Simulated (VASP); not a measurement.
A run of VASP 6.6.1 is set up as follows.

Contents of INCAR:

```
PREC = Accurate
ENCUT = 520
EDIFF = 1E-7
ISMEAR = 0
SIGMA = 0.1
LREAL = F
LASPH = T
NELM = 100
ALGO = Normal
ISIF = 2
LWAVE = F
LCHARG = T
GGA = PE
LELF = T
LVHAR = T
NBANDS = 52
```

File KPOINTS:

```
Automatic mesh
0
Gamma
  10 4 10
```

File POSCAR:

```
TiSi2
1.0
    3.3060266062      0.0000000000      0.0000000000
    0.0000000000     12.5473531192      0.0000000000
    0.0000000000      0.0000000000      3.3422782667
Ti Si
4 8
Direct
    0.5000000000      0.6005672098      0.7500000000
    0.0000000000      0.8994327902      0.2500000000
    0.0000000000      0.1005672098      0.7500000000
    0.5000000000      0.3994327902      0.2500000000
    0.5000000000      0.9365397349      0.7500000000
    0.0000000000      0.5634602651      0.2500000000
    0.0000000000      0.7505554061      0.7500000000
    0.5000000000      0.7494445939      0.2500000000
    0.0000000000      0.4365397349      0.7500000000
    0.5000000000      0.0634602651      0.2500000000
    0.5000000000      0.2505554061      0.7500000000
    0.0000000000      0.2494445939      0.2500000000
```

Potentials or basis: VASP PAW PBE potentials, release 64 (Ti_sv, Si).

Command:

```bash
$ cat potpaw_PBE.64/Ti_sv/POTCAR potpaw_PBE.64/Si/POTCAR > POTCAR
$ mpirun -np 1 vasp_std > vasp.out
```

Question: Predict the pressure.

Answer: 44.8 GPa.

Question: Predict the band gap on the k mesh.

Answer: Zero (bands 40 and 41 overlap by 1.05 eV).

Question: What does it give for the largest force?

Answer: 0.011 eV/Å.

Forces on the atoms (eV/Å):
```
Ti   0.000  0.000  0.000
Ti   0.000  0.000  0.000
Ti   0.000  0.000  0.000
Ti   0.000  0.000  0.000
Si   0.000  0.011  0.000
Si   0.000 -0.011  0.000
Si   0.000  0.001  0.000
Si   0.000 -0.001  0.000
Si   0.000  0.011  0.000
Si   0.000 -0.011  0.000
Si   0.000  0.001  0.000
Si   0.000 -0.001  0.000
```

Caveat: the stress differs along the axes, from 36 to 50 GPa.

The PBE single point behind this (12 atoms in its input) took 20 min (wall time) on one MPI rank of Intel Xeon 8259CL. The host was shared with other jobs, which can slow a run.
